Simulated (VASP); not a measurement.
# GaAs2 (P4/mmm) in VASP: relaxation of cell and atoms with PBE

Aim: the relaxation of cell and atoms of GaAs2 with PBE.

Program: VASP 6.6.1. These are calculated values, not measurements. Logs are shortened: lines on timing, memory, paths and dates and some standing lists are left out, and cuts for length are marked.

## Step 1: The cell of the first run

Symmetry: P4/mmm, No. 123, tetragonal system. The conventional cell has a = 3.873 Å, b = 3.873 Å, c = 4.946 Å, α = 90.00°, β = 90.00°, γ = 90.00°. Ga (site symmetry 4/mmm) has 8 As at 2.94 Å and 4 Ga at 3.87 Å within 3.9 Å. As (site symmetry 4mm) has 2 As at 2.14 to 2.81 Å and 4 Ga at 2.94 Å within 3.0 Å.

The cell was generated, and may not be a known phase.

## Step 2: Relaxation of cell and atoms, PBE

INCAR

```
PREC = Accurate
ENCUT = 500
EDIFF = 1E-7
ISMEAR = 0
SIGMA = 0.2
LREAL = F
LASPH = T
NELM = 120
ALGO = Normal
ISIF = 3
LWAVE = F
LCHARG = F
GGA = PE
IBRION = 2
NSW = 36
EDIFFG = -0.08
GGA_COMPAT = F
NELMIN = 4
```

KPOINTS

```
regular mesh
0
Gamma
  5 5 4
```

POSCAR

```
GaAs2
1.0
    3.8729524100      0.0000000000      0.0000000000
    0.0000000000      3.8729524100      0.0000000000
    0.0000000000      0.0000000000      4.9459857700
Ga As
1 2
Direct
    0.5000000000      0.5000000000      0.0000000000
    0.0000000000      0.0000000000      0.7836662000
    0.0000000000      0.0000000000      0.2163338000
```

Potentials or basis: VASP PAW PBE potentials, release 64 (Ga_d, As).

Run with:

```
$ cat potpaw_PBE.64/Ga_d/POTCAR potpaw_PBE.64/As/POTCAR > POTCAR
$ mpirun -np 1 vasp_std > vasp.out
```

OUTCAR:

```text
PREC = Accurate
   ENCUT = 500
   EDIFF = 1E-7
   ISMEAR = 0
   LREAL = F
   LASPH = T
   NELM = 120
   ISIF = 3
   GGA = PE
   IBRION = 2
   NSW = 36
   EDIFFG = -0.08
   NELMIN = 4

 ion  position               nearest neighbor table
   1  0.500  0.500  0.000-
   2  0.000  0.000  0.784-   3 2.14   3 2.81
   3  0.000  0.000  0.216-   2 2.14   2 2.81

  LATTYP: Found a simple tetragonal cell.
 ALAT       =     3.8729524100
 C/A-ratio  =     1.2770582353

  Lattice vectors:

 A1 = (   3.8729524100,   0.0000000000,   0.0000000000)
 A2 = (   0.0000000000,   3.8729524100,   0.0000000000)
 A3 = (   0.0000000000,   0.0000000000,   4.9459857700)

Analysis of symmetry for initial positions (statically):
=====================================================================
 Subroutine PRICEL returns:
 Original cell was already a primitive cell.

 Routine SETGRP: Setting up the symmetry group for a
 simple tetragonal supercell.

 Subroutine GETGRP returns: Found 16 space group operations
 (whereof 16 operations were pure point group operations)
 out of a pool of 16 trial point group operations.

The static configuration has the point symmetry D_4h.

Analysis of symmetry for dynamics (positions and initial velocities):
=====================================================================
 Subroutine PRICEL returns:
 Original cell was already a primitive cell.

 Routine SETGRP: Setting up the symmetry group for a
 simple tetragonal supercell.

 Subroutine GETGRP returns: Found 16 space group operations
 (whereof 16 operations were pure point group operations)
 out of a pool of 16 trial point group operations.

The dynamic configuration has the point symmetry D_4h.

 Subroutine INISYM returns: Found 16 space group operations
 (whereof 16 operations are pure point group operations),
 and found     1 'primitive' translations

----------------------------------------------------------------------------------------

                                     Primitive cell

  volume of cell :      74.1886

  direct lattice vectors                    reciprocal lattice vectors
     3.872952410  0.000000000  0.000000000     0.258200952  0.000000000  0.000000000
     0.000000000  3.872952410  0.000000000     0.000000000  0.258200952  0.000000000
     0.000000000  0.000000000  4.945985770     0.000000000  0.000000000  0.202184164

  length of vectors
     3.872952410  3.872952410  4.945985770     0.258200952  0.258200952  0.202184164

  position of ions in fractional coordinates (direct lattice)
     0.500000000  0.500000000  0.000000000
     0.000000000  0.000000000  0.783666200
     0.000000000  0.000000000  0.216333800

  ion indices of the primitive-cell ions
   primitive index   ion index
                 1           1
                 2           2
                 3           3

----------------------------------------------------------------------------------------

 KPOINTS: regular mesh

Automatic generation of k-mesh.
 Grid dimensions read from file:
 generate k-points for:    5    5    4

 Generating k-lattice:

  Cartesian coordinates                     Fractional coordinates (reciprocal lattice)
     0.051640190  0.000000000  0.000000000     0.200000000  0.000000000  0.000000000
     0.000000000  0.051640190  0.000000000     0.000000000  0.200000000  0.000000000
     0.000000000  0.000000000  0.050546041     0.000000000  0.000000000  0.250000000

  Length of vectors
     0.051640190  0.051640190  0.050546041

  Shift w.r.t. Gamma in fractional coordinates (k-lattice)
     0.000000000  0.000000000  0.000000000

 Subroutine IBZKPT returns following result:
 ===========================================

 Found     18 irreducible k-points:

 Following reciprocal coordinates:
            Coordinates               Weight
  0.000000  0.000000  0.000000      1.000000
  0.200000  0.000000  0.000000      4.000000
  0.400000  0.000000  0.000000      4.000000
  0.200000  0.200000  0.000000      4.000000
  0.400000  0.200000  0.000000      8.000000
  0.400000  0.400000  0.000000      4.000000
[... 10 lines left out ...]
  0.400000  0.200000  0.500000      8.000000
  0.400000  0.400000  0.500000      4.000000
   k-points           NKPTS =     18   k-points in BZ     NKDIM =     18   number of bands    NBANDS=     15
   number of dos      NEDOS =    301   number of ions     NIONS =      3
   total plane-waves  NPLWV =  28224
   dimension x,y,z NGX =    28 NGY =   28 NGZ =   36
   dimension x,y,z NGXF=    56 NGYF=   56 NGZF=   72
   ions per type =               1   2
   NGX,Y,Z   is equivalent  to a cutoff of  12.02, 12.02, 12.10 a.u.
   NGXF,Y,Z  is equivalent  to a cutoff of  24.04, 24.04, 24.20 a.u.
 SYSTEM =  unknown system
   PREC   = accura    normal or accurate (medium, high low for compatibility)
   ISTART =      0    job   : 0-new  1-cont  2-samecut
   ICHARG =      2    charge: 1-file 2-atom 10-const
   ISPIN  =      1    spin polarized calculation?
   LNONCOLLINEAR =      F non collinear calculations
   LSORBIT =      F    spin-orbit coupling
   LASPH  =      T    aspherical Exc in radial PAW
   ENCUT  =  500.0 eV  36.75 Ry    6.06 a.u.   7.06  7.06  9.02*2*pi/ulx,y,z
   NELM   =    120;   NELMIN=  4; NELMDL= -5     # of ELM steps
   EDIFF  = 0.1E-06   stopping-criterion for ELM
   LREAL  =      F    real-space projection
   EDIFFG = -.8E-01   stopping-criterion for IOM
   NSW    =     36    number of steps for IOM
   IBRION =      2    ionic relax: 0-MD 1-quasi-New 2-CG
   NFREE  =      1    steps in history (QN), initial steepest desc. (CG)
   ISIF   =      3    stress and relaxation
   ISYM   =      2    0-nonsym 1-usesym 2-fastsym
   POTIM  = 0.5000    time-step for ionic-motion
   TEBEG  =    0.0;   TEEND  =   0.0 temperature during run
   PSTRESS=    0.0 pullay stress
   NELECT =      23.0000    total number of electrons
   NUPDOWN=      -1.0000    fix difference up-down
   EMIN   =  10.00;   EMAX   =-10.00  energy-range for DOS
   EFERMI =   0.00;   METHOD = LEGACY
   ISMEAR =     0;   SIGMA  =   0.20  broadening in eV -4-tet -1-fermi 0-gaus
   EFERMI_NEDOS =   21; number of points for ismear=-14 and -15
   IALGO  =     38    algorithm
   IMIX   =      4    mixing-type and parameters
     AMIX     =   0.40;   BMIX     =  1.00
     AMIX_MAG =   1.60;   BMIX_MAG =  1.00
  volume/ion in A,a.u.               =      24.73       166.88
  Fermi-wavevector in a.u.,A,eV,Ry     =   1.107996  2.093810 16.703277  1.227656
  Thomas-Fermi vector in A             =   2.244518
   LORBIT       =      0    0 simple, 1 ext, 2 COOP (PROOUT), +10 PAW based schemes
   GGA     = PE    functional components
   LHFCALC =     F    Hartree Fock is set to
   AEXX    =    0.0000 exact exchange contribution
   IVDW    =     0    specifies the selected vdW correction
   LEPSILON=     F    determine dielectric tensor
   LRPA    =     F    only Hartree local field effects (RPA)
 conjugate gradient relaxation of ions
 non-spin polarized calculation
 Gauss-broadening in eV      SIGMA  =   0.20
  energy-cutoff  :      500.00
  volume of cell :       74.19
 maximum number of plane-waves:      1892
   NGX = 15   NGY = 15   NGZ = 19

--------------------------------------- Ionic step        1  -------------------------------------------

 number of electron      22.9999994 magnetization

 Free energy of the ion-electron system (eV)
  ---------------------------------------------------
  ext. energy  EPLUGINS =         0.00000000
  ---------------------------------------------------
  free energy    TOTEN  =       -10.49590371 eV

  energy without entropy =      -10.45776969  energy(sigma->0) =      -10.47683670

------------------------ aborting loop because EDIFF is reached ----------------------------------------

  FORCE on cell =-STRESS in cart. coord.  units (eV):
  Direction    XX          YY          ZZ          XY          YZ          ZX
  --------------------------------------------------------------------------------------
  -------------------------------------------------------------------------------------
  Total       -1.0238920     -1.0238920      9.3634649      0.0000000      0.0000000      0.0000000
  in kB      -22.1119756    -22.1119756    202.2134249      0.0000000      0.0000000      0.0000000
  external PRESSURE =      52.6631579 kB  Pullay stress =       0.0000000 kB
[... 92 lines left out ...]
  FREE ENERGIE OF THE ION-ELECTRON SYSTEM (eV)
  ---------------------------------------------------
  free  energy   TOTEN  =       -10.8243472798 eV

  energy  without entropy=      -10.7606478307  energy(sigma->0) =      -10.79249756

 E-fermi :   4.4866     XC(G=0):  -9.8515

 val. band max:        4.4798758530   @ k =   0.2000   0.2000   0.2500
 cond. band min:       4.6045329591   @ k =   0.4000   0.0000   0.5000
 fundamental gap:      0.1246571060
 Fermi energy:         4.4866098006

 k-point     1 :       0.0000    0.0000    0.0000
  band No.  band energies     occupation
      1     -10.5513      2.00000
      2     -10.5431      2.00000
      3     -10.5010      2.00000
      4     -10.4806      2.00000
      5     -10.4806      2.00000
      6      -9.2931      2.00000
      7      -4.8618      2.00000
      8      -1.7180      2.00000
      9       2.6765      2.00000
     10       2.6765      2.00000
     11       2.8432      2.00000
     12       6.6489      0.00000
     13       6.6489      0.00000
     14       8.4336      0.00000
     15       8.7634      0.00000
[... 289 lines left out ...]
 k-point    18 :       0.4000    0.4000    0.5000
  band No.  band energies     occupation
      1     -10.6674      2.00000
      2     -10.5121      2.00000
      3     -10.5074      2.00000
      4     -10.4560      2.00000
      5     -10.4528      2.00000
      6      -6.5669      2.00000
      7      -5.3068      2.00000
      8      -1.3081      2.00000
      9      -0.2311      2.00000
     10       1.9035      2.00000
     11       1.9552      2.00000
     12       2.3341      2.00000
     13       4.8030      0.02528
     14       5.8682      0.00000
     15       6.4131      0.00000

[... ionic steps 4 to 10 ...]

--------------------------------------- Ionic step       11  -------------------------------------------

 number of electron      22.9999989 magnetization

------------------------ aborting loop because EDIFF is reached ----------------------------------------

  FORCE on cell =-STRESS in cart. coord.  units (eV):
  Direction    XX          YY          ZZ          XY          YZ          ZX
  --------------------------------------------------------------------------------------
  -------------------------------------------------------------------------------------
  Total        3.8106309      3.8106309      0.7628186      0.0000000      0.0000000     -0.0000000
  in kB      102.3107156    102.3107156     20.4807332      0.0000000      0.0000000     -0.0000000
  external PRESSURE =      75.0340548 kB  Pullay stress =       0.0000000 kB
[... 22 lines left out ...]
  energy  without entropy=      -11.2182096139  energy(sigma->0) =      -11.23882788

--------------------------------------- Ionic step       12  -------------------------------------------

 number of electron      23.0000013 magnetization

 E-fermi :   5.1857     XC(G=0): -10.1555

 val. band max:        5.0714284758   @ k =   0.4000   0.4000   0.5000
 cond. band min:       5.3376455733   @ k =   0.4000   0.2000   0.5000
 fundamental gap:      0.2662170975
 Fermi energy:         5.1857332338

 k-point     1 :       0.0000    0.0000    0.0000
  band No.  band energies     occupation
      1     -10.0807      2.00000
      2     -10.0677      2.00000
      3      -9.9958      2.00000
      4      -9.9855      2.00000
      5      -9.9855      2.00000
      6      -8.9407      2.00000
      7      -5.2617      2.00000
      8      -1.4753      2.00000
      9       3.9842      2.00000
     10       3.9842      2.00000
     11       5.0236      1.74848
     12       7.3740      0.00000
     13       7.3740      0.00000
     14       8.5972      0.00000
     15       9.7808      0.00000
[... 338 lines left out ...]
  energy  without entropy=      -11.3909589556  energy(sigma->0) =      -11.40317907

--------------------------------------- Ionic step       13  -------------------------------------------

 number of electron      23.0000016 magnetization

 Free energy of the ion-electron system (eV)
  ---------------------------------------------------
  ext. energy  EPLUGINS =         0.00000000
  ---------------------------------------------------
  free energy    TOTEN  =       -11.46062586 eV

  energy without entropy =      -11.43126202  energy(sigma->0) =      -11.44594394

 E-fermi :   4.6955     XC(G=0):  -9.9649

 val. band max:        4.5961839582   @ k =   0.0000   0.0000   0.0000
 cond. band min:       4.7485366444   @ k =   0.4000   0.2000   0.5000
 fundamental gap:      0.1523526863
 Fermi energy:         4.6954653446

 k-point     1 :       0.0000    0.0000    0.0000
  band No.  band energies     occupation
      1     -10.4384      2.00000
      2     -10.4092      2.00000
      3     -10.3605      2.00000
      4     -10.3558      2.00000
      5     -10.3558      2.00000
      6      -8.9966      2.00000
      7      -5.6616      2.00000
      8      -1.7537      2.00000
      9       3.7337      2.00000
     10       3.7337      2.00000
     11       4.5962      1.51734
     12       6.8081      0.00000
     13       6.8081      0.00000
     14       7.7923      0.00000
     15       9.4886      0.00000
[... 334 lines left out ...]
  FREE ENERGIE OF THE ION-ELECTRON SYSTEM (eV)
  ---------------------------------------------------
  free  energy   TOTEN  =       -11.4606258554 eV

  energy  without entropy=      -11.4312620227  energy(sigma->0) =      -11.44594394

 reached required accuracy - stopping structural energy minimisation
```

Wall time 2.6 min (1 thread of Intel Xeon 8481C, shared host); peak memory 0.19 GiB.

Results:

```yaml
Free_energy: -11.4606 eV
Relaxed_volume: 21.73 Å³/atom
Relaxed_cell: a = 3.386 Å, b = 3.386 Å, c = 5.687 Å, α = 90.00°, β = 90.00°, γ = 90.00°
Space_group_after_relaxing_to_0.1_Å: P4/mmm (No. 123)
Energy_gained_by_relaxing: 321.6 meV/atom
Ionic_steps: 13
Pressure_after_relaxing: 0.4 GPa
Largest_force_after_relaxing: 0.031 eV/Å
Band_gap_on_the_k_mesh: zero (an odd number of electrons rules out a gap without spin polarisation)
```

Forces in eV/Å, atoms in the order of the input:
```
Ga   0.000  0.000  0.000
As   0.000  0.000 -0.031
As   0.000  0.000  0.031
```

The path:
```
step  energy change (eV)  largest force (eV/Å)  pressure (GPa)  volume (Å³)
   1              0.0000                4.0964            5.27        74.19
   2             -0.3037                0.2500           -8.21        82.57
   3             -0.3284                0.0382           -7.88        81.86
   4             -0.3716                0.3846           -7.34        80.99
   5             -0.5254                0.0335           -3.62        77.65
   6             -0.6756                0.0883           -1.98        72.47
   7             -0.6361                1.0711           11.98        57.96
   8             -0.7915                0.0070            1.56        66.47
   9             -0.7965                0.1038            3.04        64.77
  10             -0.8723                0.3132            3.42        63.62
  11             -0.7635                0.6315            7.50        59.67
  12             -0.9195                0.3224            4.15        62.35
  13             -0.9647                0.0315            0.41        65.18
```

Final structure:
```
CELL_PARAMETERS angstrom
3.38560 0.00000 0.00000
0.00000 3.38560 0.00000
0.00000 0.00000 5.68687
ATOMIC_POSITIONS crystal
Ga 0.50000 0.50000 0.00000
As 0.00000 0.00000 0.75438
As 0.00000 0.00000 0.24562
```

Caveat: an odd number of electrons without spin polarisation forces a metal; a magnetic or distorted state may lie lower.

The gap in the log of VASP goes by the Fermi energy; the results here count the filled bands.